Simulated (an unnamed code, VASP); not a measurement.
**Sb: VASP beside the unnamed code**

```xyz
4
Lattice="3.3453 0.0000 0.0000 -1.6726 2.8971 0.0000 0.0000 0.0000 11.1975" Properties=species:S:1:pos:R:3 pbc="T T T"
Sb    0.0000    0.0000    0.0000
Sb    0.0000    0.0000    5.5988
Sb    0.0000    1.9314    8.3981
Sb    1.6726    0.9657    2.7994
```

Alike in both runs: functional r2SCAN; k mesh 18 × 18 × 4; occupations gaussian, width 0.1 eV; no spin polarisation.

The unnamed code relaxed the structure, and its values are those at the end. VASP's run is a single point on that final structure, the one shown.

```csv
,VASP,unnamed code
version,VASP 6.6.1,unnamed code
potentials or method,"VASP PAW PBE potentials, release 64 (Sb)","scalar-relativistic, plane waves, PAW"
plane-wave cutoff (eV),520,500
valence electrons in the cell,20,60
```

```csv
,VASP,unnamed code,unnamed code less VASP
gap on the k mesh at the Fermi level (eV),none,none,-
pressure (GPa),-0.1,0.0,+0.11
```

VASP's potentials were made for PBE, not for r2SCAN. A gap of «none» marks a metal or a gap that the smearing closes. VASP's potentials hold 20 valence electrons a cell and the unnamed code's 60, so a difference there can come from the potentials and not from the codes.

Spin-orbit coupling is off throughout.
